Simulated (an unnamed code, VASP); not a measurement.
## Two plane-wave programs on Ni

```
Ni
1.0
     2.25884    0.00000    0.00000
     0.00000    2.25884    0.00000
     0.00000    0.00000    2.25884
Ni
1
Direct
  0.00000 0.00000 0.00000
```

Alike in both runs: functional LDA; k mesh 14 × 14 × 14; occupations fermi-dirac, width 0.1 eV; no spin polarisation.

The unnamed code relaxed the structure, and its values are those at the end. VASP's run is a single point on that final structure, the one shown.

|  | VASP | unnamed code |
| --- | --- | --- |
| version | VASP 6.6.1 | unnamed code |
| potentials or method | VASP PAW LDA potentials, release 64 (Ni), cutoff 520 eV | plane waves (420 eV) with PAW, scalar-relativistic |
| valence electrons in the cell | 10 | 18 |

```csv
,VASP,unnamed code,unnamed code less VASP
pressure (GPa),-0.1,0.0,+0.12
```

LDA's correlation is that of Perdew and Zunger in VASP and of Perdew and Wang (1992) in the unnamed code. VASP's potentials hold 10 valence electrons a cell and the unnamed code's 18, so a difference there can come from the potentials and not from the codes.

Time and hardware:

- unnamed code: 4 s of wall time on 2 threads of an Arm Neoverse V1, started by `dft run input.yaml --threads 2 --pin off --max-ram 5120MiB --backend cpu --events-out ev --progress --plain --runs-dir out`.

Each run was timed once on a host shared with other jobs, which can slow it. The unnamed code's time covers its whole relaxation, of 5 steps. The unnamed code was a development build. These times show the scale of the cost.
